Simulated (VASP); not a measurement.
# Zn7F16 (a cell with a defect) in VASP: single point with PBE

Aim: the single point of Zn7F16 (a cell with a defect) with PBE.

Everything below comes from runs of VASP 6.6.1. Logs are shortened: lines on timing, memory, paths and dates and some standing lists are left out, and cuts for length are marked.

### 1 The cell of the first run

The cell holds a defect, 23 atoms: a = 6.789 Å, b = 6.789 Å, c = 7.961 Å, α = 115.24°, β = 115.24°, γ = 90.00°.

### 2 Single point, PBE

Contents of INCAR:

```
PREC     = Accurate       # precision mode
ENCUT    = 520            # plane-wave cutoff, eV
EDIFF    = 1E-6           # SCF threshold, eV
ISMEAR   = 0              # smearing method
SIGMA    = 0.05           # smearing width, eV
LREAL    = False          # projectors in reciprocal space
LASPH    = True           # aspherical terms in the spheres
NELM     = 120            # most SCF steps
ALGO     = Normal         # electronic algorithm
ISIF     = 2              # what is computed and relaxed
LWAVE    = False          # write WAVECAR
LCHARG   = False          # write CHGCAR
GGA      = PE             # functional
NBANDS   = 115            # bands
GGA_COMPAT= False
```

Contents of KPOINTS:

```
regular mesh
0
Gamma
  4 4 4
```

Contents of POSCAR:

```
Zn7F16
1.0
    4.8002511520     -4.8002511520      0.0000000000
   -4.8002511520     -4.8002511520      0.0000000000
    0.0000000000      4.8002511520     -6.3503954162
Zn F
7 16
Direct
    0.0596400731      1.0596410830      0.1192820211
    0.7537294321      0.7537292237      0.5074584792
    0.4919209318      0.4919207235     -0.0161585214
    0.6274819466      0.1274826915      0.2549653831
    0.3647062914      0.8647061715      0.7294123746
    0.1268178486      0.6268175203      0.2536350722
    0.8811772972      0.3811772089      0.7623544178
    0.7557318295      0.4516171168      0.5114638990
    0.4921145951      0.1869072312     -0.0157709864
    0.2391512751      0.9313994294      0.4783023420
    0.0118700712      0.7172598295      0.0237393091
    0.3606872148      0.1278573139      0.2557146278
    0.0722546748      0.8628316425      0.7256633167
    0.8077324808      0.6226190416      0.2452381148
    0.6099609729      0.3913369954      0.7826737824
    0.7557318295      0.0598467822      0.5114638990
    0.4921145951      0.7973217507     -0.0157709864
    0.2391512751      0.5469028809      0.4783023420
    0.0118699671      0.3064795521      0.0237393091
    0.8950269696      0.1278579438      0.2557158875
    0.6534097393      0.8628321149      0.7256642615
    0.4375060190      0.6226190416      0.2452381148
    0.1727131220      0.3913368912      0.7826737824
```

Potentials or basis: VASP PAW PBE potentials, release 64 (Zn, F).

Run with:

```bash
cat potpaw_PBE.64/Zn/POTCAR potpaw_PBE.64/F/POTCAR > POTCAR
mpirun -np 1 vasp_std > vasp.out
```

OUTCAR:

```text
PREC = Accurate
   ENCUT = 520
   EDIFF = 1E-6
   ISMEAR = 0
   LREAL = False
   LASPH = True
   NELM = 120
   ISIF = 2
   GGA = PE

 ion  position               nearest neighbor table
   1  0.060  0.060  0.119-  20 1.80  12 1.80  19 2.09  11 2.09
   2  0.754  0.754  0.507-  13 1.99  21 1.99   8 2.06  16 2.06  14 2.09  22 2.09
   3  0.492  0.492  0.984-  15 1.96  23 1.96  17 2.07   9 2.07  14 2.08  22 2.08
   4  0.627  0.127  0.255-  12 1.81  20 1.81  16 2.10   8 2.10   9 2.17  17 2.17
   5  0.365  0.865  0.729-  13 1.97  21 1.97  10 2.06  18 2.06   9 2.09  17 2.09   6 3.02
   6  0.127  0.627  0.254-  10 1.93  18 1.93  19 2.02  11 2.02  22 2.14  14 2.14   5 3.02
   7  0.881  0.381  0.762-  15 1.91  23 1.91  16 2.08   8 2.08  19 2.17  11 2.17
   8  0.756  0.452  0.511-   2 2.06   7 2.08   4 2.10
   9  0.492  0.187  0.984-   3 2.07   5 2.09   4 2.17
  10  0.239  0.931  0.478-   6 1.93   5 2.06
  11  0.012  0.717  0.024-   6 2.02   1 2.09   7 2.17
  12  0.361  0.128  0.256-   1 1.80   4 1.81
  13  0.072  0.863  0.726-   5 1.97   2 1.99
  14  0.808  0.623  0.245-   3 2.08   2 2.09   6 2.14
  15  0.610  0.391  0.783-   7 1.91   3 1.96
  16  0.756  0.060  0.511-   2 2.06   7 2.08   4 2.10
  17  0.492  0.797  0.984-   3 2.07   5 2.09   4 2.17
  18  0.239  0.547  0.478-   6 1.93   5 2.06
  19  0.012  0.306  0.024-   6 2.02   1 2.09   7 2.17
  20  0.895  0.128  0.256-   1 1.80   4 1.81
  21  0.653  0.863  0.726-   5 1.97   2 1.99
  22  0.438  0.623  0.245-   3 2.08   2 2.09   6 2.14
  23  0.173  0.391  0.783-   7 1.91   3 1.96

  LATTYP: Found a body centered tetragonal cell.
 ALAT       =     6.7885802820
 C/A-ratio  =     1.8709053005

  Lattice vectors:

 A1 = (   4.8002511520,   0.0000000000,   6.3503954162)
 A2 = (  -4.8002511520,   0.0000000000,   6.3503954162)
 A3 = (   0.0000000000,  -4.8002511520,  -6.3503954162)

Analysis of symmetry for initial positions (statically):
=====================================================================
 Subroutine PRICEL returns:
 Original cell was already a primitive cell.

 Routine SETGRP: Setting up the symmetry group for a
 body centered tetragonal supercell.

 Subroutine GETGRP returns: Found  4 space group operations
 (whereof  4 operations were pure point group operations)
 out of a pool of 16 trial point group operations.

The static configuration has the point symmetry C_2v.

Analysis of symmetry for dynamics (positions and initial velocities):
=====================================================================
[... 150 lines left out ...]
   NFREE  =      0    steps in history (QN), initial steepest desc. (CG)
   ISIF   =      2    stress and relaxation
   ISYM   =      2    0-nonsym 1-usesym 2-fastsym
   POTIM  = 0.5000    time-step for ionic-motion
   TEBEG  =    0.0;   TEEND  =   0.0 temperature during run
   PSTRESS=    0.0 pullay stress
   NELECT =     196.0000    total number of electrons
   NUPDOWN=      -1.0000    fix difference up-down
   EMIN   =  10.00;   EMAX   =-10.00  energy-range for DOS
   EFERMI =   0.00;   METHOD = LEGACY
   ISMEAR =     0;   SIGMA  =   0.05  broadening in eV -4-tet -1-fermi 0-gaus
   EFERMI_NEDOS =   21; number of points for ismear=-14 and -15
   IALGO  =     38    algorithm
   IMIX   =      4    mixing-type and parameters
     AMIX     =   0.40;   BMIX     =  1.00
     AMIX_MAG =   1.60;   BMIX_MAG =  1.00
  volume/ion in A,a.u.               =      12.72        85.87
  Fermi-wavevector in a.u.,A,eV,Ry     =   1.432322  2.706696 27.912978  2.051546
  Thomas-Fermi vector in A             =   2.551962
   LORBIT       =      0    0 simple, 1 ext, 2 COOP (PROOUT), +10 PAW based schemes
   GGA     = PE    functional components
   LHFCALC =     F    Hartree Fock is set to
   AEXX    =    0.0000 exact exchange contribution
   IVDW    =     0    specifies the selected vdW correction
   LEPSILON=     F    determine dielectric tensor
   LRPA    =     F    only Hartree local field effects (RPA)
 non-spin polarized calculation
 Gauss-broadening in eV      SIGMA  =   0.05
  energy-cutoff  :      520.00
  volume of cell :      292.66
 maximum number of plane-waves:      7928
   NGX = 25   NGY = 25   NGZ = 29

 number of electron     195.9999995 magnetization

 Free energy of the ion-electron system (eV)
  ---------------------------------------------------
  ext. energy  EPLUGINS =         0.00000000
  ---------------------------------------------------
  free energy    TOTEN  =       -83.38250832 eV

  energy without entropy =      -83.33890579  energy(sigma->0) =      -83.36070705

 E-fermi :  -2.4721     XC(G=0):  -9.6359

 val. band max:       -2.4803190274   @ k =   0.2500   0.2500   0.0000
 cond. band min:      -2.4702312068   @ k =   0.5000   0.5000   0.2500
 fundamental gap:      0.0100878205
 Fermi energy:        -2.4721050625

 k-point     1 :       0.0000    0.0000    0.0000
  band No.  band energies     occupation
      1     -24.0038      2.00000
      2     -23.7484      2.00000
      3     -23.5505      2.00000
      4     -23.3227      2.00000
      5     -23.2787      2.00000
      6     -23.1492      2.00000
[... 2023 lines left out ...]
    109       8.6842      0.00000
    110       8.9091      0.00000
 [bands above 110 left out]

------------------------ aborting loop because EDIFF is reached ----------------------------------------

  FORCE on cell =-STRESS in cart. coord.  units (eV):
  Direction    XX          YY          ZZ          XY          YZ          ZX
  --------------------------------------------------------------------------------------
  -------------------------------------------------------------------------------------
  Total        3.6847108      3.6847108     -0.9063161     -5.5047678      0.0000000      0.0000000
  in kB       20.1722949     20.1722949     -4.9617124    -30.1363674      0.0000000      0.0000000
  external PRESSURE =      11.7942924 kB  Pullay stress =       0.0000000 kB

 VOLUME and BASIS-vectors are now :
 -----------------------------------------------------------------------------
  energy-cutoff  :      520.00
  volume of cell :      292.66
      direct lattice vectors                 reciprocal lattice vectors
     4.800251152 -4.800251152  0.000000000     0.104161217 -0.104161217 -0.078735255
    -4.800251152 -4.800251152  0.000000000    -0.104161217 -0.104161217 -0.078735255
     0.000000000  4.800251152 -6.350395416     0.000000000  0.000000000 -0.157470509

 POSITION                                       TOTAL-FORCE (eV/Angst)
 -----------------------------------------------------------------------------------
     -0.00000      0.00000     -0.75749        -0.000000     -0.000000      1.609304
      0.00000     -4.80025     -3.22256         0.000000     -0.000000      0.153302
      0.00000     -0.00000     -6.24778        -0.000000     -0.000000     -0.112580
      2.40012     -2.40012     -1.61913        -0.000000     -0.000000      0.229566
     -2.40013     -2.40013     -4.63206        -0.000000     -0.000000     -0.120495
     -2.40012     -2.40013     -1.61068        -0.000000     -0.000000      0.008586
[... 15 lines left out ...]
     -0.88859     -3.91166     -1.55736        -0.036700      0.036700      0.003144
     -1.04945      1.04945     -4.97029        -0.002434      0.002434     -0.009171
 -----------------------------------------------------------------------------------
    total drift:                               -0.012344      0.013033     -0.001456

  FREE ENERGIE OF THE ION-ELECTRON SYSTEM (eV)
  ---------------------------------------------------
  free  energy   TOTEN  =       -83.3825083202 eV

  energy  without entropy=      -83.3389057880  energy(sigma->0) =      -83.36070705
```

OSZICAR:

```text
N       E                     dE             d eps       ncg     rms          rms(c)
DAV:   1     0.314584330012E+04    0.31458E+04   -0.91620E+04  4148   0.224E+03
DAV:   2     0.513127231946E+03   -0.26327E+04   -0.25161E+04  4396   0.647E+02
DAV:   3    -0.553922730004E+02   -0.56852E+03   -0.55440E+03  4410   0.277E+02
[... 18 lines left out ...]
DAV:  22    -0.833825210720E+02   -0.22594E-04   -0.12283E-04  5023   0.151E-01    0.557E-02
DAV:  23    -0.833825157407E+02    0.53313E-05   -0.86023E-05  5168   0.916E-02    0.637E-02
DAV:  24    -0.833825064220E+02    0.93187E-05   -0.30485E-05  5205   0.422E-02    0.183E-02
DAV:  25    -0.833825077368E+02   -0.13148E-05   -0.78397E-06  3791   0.292E-02    0.979E-03
DAV:  26    -0.833825083202E+02   -0.58342E-06   -0.31396E-06  2557   0.238E-02
   1 F= -.83382508E+02 E0= -.83360707E+02  d E =-.436025E-01
```

stdout:

```text
POSCAR found type information on POSCAR ZnF
 POSCAR found :  2 types and      23 ions
 scaLAPACK will be used
 -----------------------------------------------------------------------------
|                                                                             |
|                                                                             |
|     You have a (more or less) 'large supercell' and for larger cells it     |
|     might be more efficient to use real-space projection operators.         |
|     Therefore, try LREAL= Auto in the INCAR file.                           |
|     Mind: For very accurate calculation, you might also keep the            |
|     reciprocal projection scheme (i.e. LREAL=.FALSE.).                      |
|                                                                             |
 -----------------------------------------------------------------------------

 LDA part: xc-table for (Slater+PW92), standard interpolation
 POSCAR, INCAR and KPOINTS ok, starting setup
 FFT: planning ... GRIDC
 FFT: planning ... GRID_SOFT
 FFT: planning ... GRID
 WAVECAR not read
 entering main loop
```

Run time: 36 min. Hardware: 1 thread of Oxide Virtual Turin-like, shared host; peak memory 0.6 GiB.

Results:

```yaml
Free_energy: -83.3825 eV
Pressure: 1.2 GPa
Largest_force: 1.609 eV/Å
Band_gap_on_the_k_mesh: zero (bands 98 and 99 overlap by 0.09 eV)
```

Forces in eV/Å, atoms in the order of the input:
```
Zn   0.000  0.000  1.609
Zn   0.000  0.000  0.153
Zn   0.000  0.000 -0.113
Zn   0.000  0.000  0.230
Zn   0.000  0.000 -0.120
Zn   0.000  0.000  0.009
Zn   0.000  0.000  0.205
F   -0.027 -0.027 -0.047
F    0.019  0.019 -0.046
F   -0.023 -0.023 -0.174
F   -0.101 -0.101  0.029
F   -0.084  0.084 -0.521
F   -0.061  0.061 -0.221
F    0.037 -0.037  0.003
F    0.002 -0.002 -0.009
F    0.027  0.027 -0.047
F   -0.019 -0.019 -0.046
F    0.023  0.023 -0.174
F    0.101  0.101  0.029
F    0.084 -0.084 -0.521
F    0.061 -0.061 -0.221
F   -0.037  0.037  0.003
F   -0.002  0.002 -0.009
```

Stress tensor (GPa, compression positive):
```
 2.02 -3.01  0.00
-3.01  2.02  0.00
 0.00  0.00 -0.50
```
